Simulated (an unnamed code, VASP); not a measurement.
## SnTePbSe in VASP and in the unnamed code

```
CELL_PARAMETERS angstrom
4.53243 0.00000 0.00000
0.00000 4.53243 0.00000
0.00000 0.00000 25.17815
ATOMIC_POSITIONS crystal
Pb 0.00000 0.00000 0.99989
Pb 0.50000 0.50000 0.12244
Pb 0.00000 0.00000 0.24329
Pb 0.50000 0.50000 0.36591
Se 0.50000 0.50000 0.99633
Se 0.00000 0.00000 0.12341
Se 0.50000 0.50000 0.24253
Se 0.00000 0.00000 0.36968
Sn 0.00000 0.00000 0.48646
Sn 0.50000 0.50000 0.62201
Sn 0.00000 0.00000 0.74367
Sn 0.50000 0.50000 0.87909
Te 0.50000 0.50000 0.49314
Te 0.00000 0.00000 0.61910
Te 0.50000 0.50000 0.74694
Te 0.00000 0.00000 0.87285
```

Alike in both runs: functional PBE; k mesh 6 × 6 × 1; occupations gaussian, width 0.05 eV; no spin polarisation.

The unnamed code relaxed the structure, and its values are those at the end. VASP's run is a single point on that final structure, the one shown.

```csv
,VASP,unnamed code
version,VASP 6.6.1,unnamed code
potentials or method,"VASP PAW PBE potentials, release 64 (Pb_d, Se, Sn_d, Te), cutoff 400 eV","scalar-relativistic, plane waves, PAW"
valence electrons in the cell,160,240
```

|  | VASP | unnamed code | unnamed code less VASP |
| --- | --- | --- | --- |
| gap on the k mesh at the Fermi level (eV) | 0.13 | 0.13 | +0.001 |
| least direct gap on the mesh (eV) | 0.13 | 0.13 | +0.001 |
| pressure (GPa) | -1.1 | -1.0 | +0.04 |
| rms of the force components (eV/Å) | 0.005 | 0.005 | -0.0001 |

The functional is the same, so the differences come from potentials, cutoffs and numerics. VASP's potentials hold 160 valence electrons a cell and the unnamed code's 240, so a difference there can come from the potentials and not from the codes. The unnamed code's warnings: stress scf threshold loose.

Neither program's run includes spin-orbit coupling.

How long it took:

- unnamed code: 189 s of wall time on 4 threads of an Intel Xeon at 2.7 GHz, started by `dft run input.yaml --threads 4 --pin off --max-ram 10240MiB --backend cpu --events-out ev --progress --plain --runs-dir out`.

Each run was timed once on a host shared with other jobs, which can slow it. The unnamed code's time covers its whole relaxation, of 7 steps. The unnamed code was a development build. These times show the scale of the cost.
